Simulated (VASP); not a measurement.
# K3Pd (Pm-3m) in VASP: further runs, part 3 of 3

VASP 6.6.1. The steps go on from the part before.

### Step 5. Single point, PBE

Contents of INCAR:

```
SYSTEM = K3Pd
ALGO = Normal ; EDIFF = 1E-6
ENCUT = 500 ; GGA = PE
GGA_COMPAT = .FALSE. ; ISIF = 2
ISMEAR = 1 ; LASPH = .TRUE.
LCHARG = .TRUE. ; LELF = .TRUE.
LREAL = .FALSE. ; LVHAR = .TRUE.
LWAVE = .FALSE. ; NBANDS = 26
NELM = 120 ; PREC = Accurate
SIGMA = 0.06802846561497
```

Contents of KPOINTS:

```
k-points
0
G
  4 4 4
  0 0 0
```

Contents of POSCAR:

```
K3Pd
1.0
    5.4450130000      0.0000000000      0.0000000000
    0.0000000000      5.4450130000      0.0000000000
    0.0000000000      0.0000000000      5.4450130000
K Pd
3 1
Direct
    0.5000000000      0.5000000000      0.0000000000
    0.5000000000      0.0000000000      0.5000000000
    0.0000000000      0.5000000000      0.5000000000
    0.0000000000      0.0000000000      0.0000000000
```

Potentials or basis: VASP PAW PBE potentials, release 64 (K_sv, Pd).

Run with:

```console
cat potpaw_PBE.64/K_sv/POTCAR potpaw_PBE.64/Pd/POTCAR > POTCAR
mpirun -np 1 vasp_std > vasp.out
```

OUTCAR:

```text
SYSTEM = K3Pd
   EDIFF = 1E-6
   ENCUT = 500
   GGA = PE
   ISIF = 2
   ISMEAR = 1
   LASPH = .TRUE.
   LREAL = .FALSE.
   NELM = 120
   PREC = Accurate

 ion  position               nearest neighbor table
   1  0.500  0.500  0.000-
   2  0.500  0.000  0.500-
   3  0.000  0.500  0.500-
   4  0.000  0.000  0.000-

  LATTYP: Found a simple cubic cell.
 ALAT       =     5.4450130000

  Lattice vectors:

 A1 = (   5.4450130000,   0.0000000000,   0.0000000000)
 A2 = (   0.0000000000,   5.4450130000,   0.0000000000)
 A3 = (   0.0000000000,   0.0000000000,   5.4450130000)

Analysis of symmetry for initial positions (statically):
=====================================================================
 Subroutine PRICEL returns:
 Original cell was already a primitive cell.

 Routine SETGRP: Setting up the symmetry group for a
 simple cubic supercell.

 Subroutine GETGRP returns: Found 48 space group operations
 (whereof 48 operations were pure point group operations)
 out of a pool of 48 trial point group operations.

The static configuration has the point symmetry O_h .

Analysis of symmetry for dynamics (positions and initial velocities):
=====================================================================
 Subroutine PRICEL returns:
 Original cell was already a primitive cell.

 Routine SETGRP: Setting up the symmetry group for a
 simple cubic supercell.

 Subroutine GETGRP returns: Found 48 space group operations
 (whereof 48 operations were pure point group operations)
 out of a pool of 48 trial point group operations.

The dynamic configuration has the point symmetry O_h .

 Subroutine INISYM returns: Found 48 space group operations
 (whereof 48 operations are pure point group operations),
 and found     1 'primitive' translations

----------------------------------------------------------------------------------------

                                     Primitive cell

  volume of cell :     161.4347

  direct lattice vectors                    reciprocal lattice vectors
     5.445013000  0.000000000  0.000000000     0.183654291  0.000000000  0.000000000
     0.000000000  5.445013000  0.000000000     0.000000000  0.183654291  0.000000000
     0.000000000  0.000000000  5.445013000     0.000000000  0.000000000  0.183654291

  length of vectors
     5.445013000  5.445013000  5.445013000     0.183654291  0.183654291  0.183654291

  position of ions in fractional coordinates (direct lattice)
     0.500000000  0.500000000  0.000000000
     0.500000000  0.000000000  0.500000000
     0.000000000  0.500000000  0.500000000
     0.000000000  0.000000000  0.000000000

  ion indices of the primitive-cell ions
   primitive index   ion index
                 1           1
                 2           2
                 3           3
                 4           4

----------------------------------------------------------------------------------------

 KPOINTS: k-points

Automatic generation of k-mesh.
 Grid dimensions read from file:
 generate k-points for:    4    4    4

 Generating k-lattice:

  Cartesian coordinates                     Fractional coordinates (reciprocal lattice)
     0.045913573  0.000000000  0.000000000     0.250000000  0.000000000  0.000000000
     0.000000000  0.045913573  0.000000000     0.000000000  0.250000000  0.000000000
     0.000000000  0.000000000  0.045913573     0.000000000  0.000000000  0.250000000

  Length of vectors
     0.045913573  0.045913573  0.045913573

  Shift w.r.t. Gamma in fractional coordinates (k-lattice)
     0.000000000  0.000000000  0.000000000

 Subroutine IBZKPT returns following result:
 ===========================================

 Found     10 irreducible k-points:

 Following reciprocal coordinates:
            Coordinates               Weight
  0.000000  0.000000  0.000000      1.000000
  0.250000  0.000000  0.000000      6.000000
  0.500000  0.000000  0.000000      3.000000
  0.250000  0.250000  0.000000     12.000000
  0.500000  0.250000  0.000000     12.000000
  0.500000  0.500000  0.000000      3.000000
  0.250000  0.250000  0.250000      8.000000
  0.500000  0.250000  0.250000     12.000000
  0.500000  0.500000  0.250000      6.000000
  0.500000  0.500000  0.500000      1.000000
   k-points           NKPTS =     10   k-points in BZ     NKDIM =     10   number of bands    NBANDS=     26
   number of dos      NEDOS =    301   number of ions     NIONS =      4
   total plane-waves  NPLWV =  64000
   dimension x,y,z NGX =    40 NGY =   40 NGZ =   40
   dimension x,y,z NGXF=    80 NGYF=   80 NGZF=   80
   ions per type =               3   1
   NGX,Y,Z   is equivalent  to a cutoff of  12.21, 12.21, 12.21 a.u.
   NGXF,Y,Z  is equivalent  to a cutoff of  24.43, 24.43, 24.43 a.u.
 SYSTEM =  K3Pd
   PREC   = accura    normal or accurate (medium, high low for compatibility)
   ISTART =      0    job   : 0-new  1-cont  2-samecut
   ICHARG =      2    charge: 1-file 2-atom 10-const
   ISPIN  =      1    spin polarized calculation?
   LNONCOLLINEAR =      F non collinear calculations
   LSORBIT =      F    spin-orbit coupling
   LASPH  =      T    aspherical Exc in radial PAW
   ENCUT  =  500.0 eV  36.75 Ry    6.06 a.u.   9.93  9.93  9.93*2*pi/ulx,y,z
   NELM   =    120;   NELMIN=  2; NELMDL= -5     # of ELM steps
   EDIFF  = 0.1E-05   stopping-criterion for ELM
   LREAL  =      F    real-space projection
   EDIFFG = 0.1E-04   stopping-criterion for IOM
   NSW    =      0    number of steps for IOM
   IBRION =     -1    ionic relax: 0-MD 1-quasi-New 2-CG
   NFREE  =      0    steps in history (QN), initial steepest desc. (CG)
   ISIF   =      2    stress and relaxation
   ISYM   =      2    0-nonsym 1-usesym 2-fastsym
   POTIM  = 0.5000    time-step for ionic-motion
   TEBEG  =    0.0;   TEEND  =   0.0 temperature during run
   PSTRESS=    0.0 pullay stress
   NELECT =      37.0000    total number of electrons
   NUPDOWN=      -1.0000    fix difference up-down
   EMIN   =  10.00;   EMAX   =-10.00  energy-range for DOS
   EFERMI =   0.00;   METHOD = LEGACY
   ISMEAR =     1;   SIGMA  =   0.07  broadening in eV -4-tet -1-fermi 0-gaus
   EFERMI_NEDOS =   21; number of points for ismear=-14 and -15
   IALGO  =     38    algorithm
   IMIX   =      4    mixing-type and parameters
     AMIX     =   0.40;   BMIX     =  1.00
     AMIX_MAG =   1.60;   BMIX_MAG =  1.00
  volume/ion in A,a.u.               =      40.36       272.35
  Fermi-wavevector in a.u.,A,eV,Ry     =   1.001866  1.893253 13.656662  1.003736
  Thomas-Fermi vector in A             =   2.134316
   LORBIT       =      0    0 simple, 1 ext, 2 COOP (PROOUT), +10 PAW based schemes
   GGA     = PE    functional components
   LHFCALC =     F    Hartree Fock is set to
   AEXX    =    0.0000 exact exchange contribution
   IVDW    =     0    specifies the selected vdW correction
   LEPSILON=     F    determine dielectric tensor
   LRPA    =     F    only Hartree local field effects (RPA)
 non-spin polarized calculation
 Methfessel and Paxton  Order N= 1 SIGMA  =   0.07
  energy-cutoff  :      500.00
  volume of cell :      161.43
 maximum number of plane-waves:      4130
 NGX is ok and might be reduce to    40

 number of electron      37.0000014 magnetization

 Free energy of the ion-electron system (eV)
  ---------------------------------------------------
  ext. energy  EPLUGINS =         0.00000000
  ---------------------------------------------------
  free energy    TOTEN  =        -7.57352464 eV

  energy without entropy =       -7.57312686  energy(sigma->0) =       -7.57339204

 E-fermi :   1.3317     XC(G=0):  -7.3635

 val. band max:        1.3047345584   @ k =   0.2500   0.0000   0.0000
 cond. band min:       1.3843685708   @ k =   0.2500   0.2500   0.0000
 fundamental gap:      0.0796340124
 Fermi energy:         1.3317218758

 k-point     1 :       0.0000    0.0000    0.0000
  band No.  band energies     occupation
      1     -30.5118      2.00000
      2     -30.4600      2.00000
      3     -30.4600      2.00000
      4     -14.1744      2.00000
      5     -14.1744      2.00000
      6     -14.1744      2.00000
[... 18 lines left out ...]
     25       4.6351      0.00000
     26       4.6351      0.00000
[... 238 lines left out ...]
      4     -14.3511      2.00000
      5     -14.0640      2.00000
      6     -14.0640      2.00000
[... 18 lines left out ...]
     25       2.9751      0.00000
     26       6.2851      0.00000

------------------------ aborting loop because EDIFF is reached ----------------------------------------

  FORCE on cell =-STRESS in cart. coord.  units (eV):
  Direction    XX          YY          ZZ          XY          YZ          ZX
  --------------------------------------------------------------------------------------
  -------------------------------------------------------------------------------------
  Total       -0.0525144     -0.0525144     -0.0525144      0.0000000      0.0000000      0.0000000
  in kB       -0.5211853     -0.5211853     -0.5211853      0.0000000      0.0000000      0.0000000
  external PRESSURE =      -0.5211853 kB  Pullay stress =       0.0000000 kB

 VOLUME and BASIS-vectors are now :
 -----------------------------------------------------------------------------
  energy-cutoff  :      500.00
  volume of cell :      161.43
      direct lattice vectors                 reciprocal lattice vectors
     5.445013000  0.000000000  0.000000000     0.183654291  0.000000000  0.000000000
     0.000000000  5.445013000  0.000000000     0.000000000  0.183654291  0.000000000
     0.000000000  0.000000000  5.445013000     0.000000000  0.000000000  0.183654291

 POSITION                                       TOTAL-FORCE (eV/Angst)
 -----------------------------------------------------------------------------------
      2.72251      2.72251      0.00000         0.000000      0.000000      0.000000
      2.72251      0.00000      2.72251         0.000000      0.000000      0.000000
      0.00000      2.72251      2.72251         0.000000      0.000000      0.000000
      0.00000      0.00000      0.00000         0.000000      0.000000      0.000000
 -----------------------------------------------------------------------------------
    total drift:                               -0.000000     -0.000000     -0.000000

  FREE ENERGIE OF THE ION-ELECTRON SYSTEM (eV)
  ---------------------------------------------------
  free  energy   TOTEN  =        -7.5735246365 eV

  energy  without entropy=       -7.5731268570  energy(sigma->0) =       -7.57339204
```

Run time: 44 s. Hardware: 1 thread of Intel Xeon 8481C, shared host; peak memory 0.24 GiB.

Results:

| Property | Result |
| --- | --- |
| Free energy | -7.5735 eV |
| Pressure | -0.1 GPa |
| Band gap on the k mesh | zero (an odd number of electrons rules out a gap without spin polarisation) |

### Step 6. Single point, PBE

Contents of INCAR:

```
  PREC = Accurate
  ENCUT = 500
  EDIFF = 1E-6
  ISMEAR = 0
  SIGMA = 0.1
  LREAL = F
  LASPH = T
  NELM = 120
  ALGO = Normal
  ISIF = 2
  LWAVE = F
  LCHARG = F
  GGA = PE
  NBANDS = 26
  GGA_COMPAT = F
```

Contents of KPOINTS:

```
regular mesh
0
Gamma
  1 1 1
```

POSCAR is that of step 5.

Potentials or basis: VASP PAW PBE potentials, release 64 (K_sv, Pd).

Run with:

```console
cat potpaw_PBE.64/K_sv/POTCAR potpaw_PBE.64/Pd/POTCAR > POTCAR
mpirun -np 1 vasp_gam > vasp.out
```

Wall time 6.6 s (1 thread of Intel Xeon (Emerald Rapids), shared host); peak memory 0.22 GiB.

Results (log left out):

- Free energy: -9.7635 eV
- Pressure: -3.7 GPa
- Band gap on the k mesh: zero (an odd number of electrons rules out a gap without spin polarisation)

Levels at points of the mesh, in eV from the Fermi level:
| k point | band 14 | band 15 | band 16 | band 17 | band 18 | band 19 | band 20 | band 21 | band 22 | band 23 |
| --- | --- | --- | --- | --- | --- | --- | --- | --- | --- | --- |
| (0.00, 0.00, 0.00) | -2.53 | -2.53 | -2.37 | -2.37 | -2.37 | 0.00 | 2.05 | 2.05 | 2.11 | 2.11 |

Caveat: the k points lie up to 1.15 Å⁻¹ apart, too coarse for converged energies and pressures of a metal.

### Step 7. The runs side by side

| level | k mesh | smearing | gap on the mesh (eV) | pressure (GPa) |
| --- | --- | --- | --- | --- |
| PBE | 1 × 1 × 1 | fermi-dirac 0.006 eV | none | -3.7 |
| PBE+D3(BJ) | 1 × 1 × 1 | methfessel-paxton 0.1 eV | none | -4.5 |
| PBE | 4 × 4 × 4 | methfessel-paxton 0.0680285 eV | none | -0.1 |
| PBE | 1 × 1 × 1 | gaussian 0.1 eV | none | -3.7 |

Alike in all rows: task single point; potentials or basis VASP PAW PBE potentials, release 64 (K_sv, Pd); no spin polarisation; cell as given; cutoff (eV) 500.

Caveats: some runs use coarse meshes; three body term missing (at least some runs).

Absolute energies hang on the potentials; compare differences alone.

The gap in the log of VASP goes by the Fermi energy; the results here count the filled bands.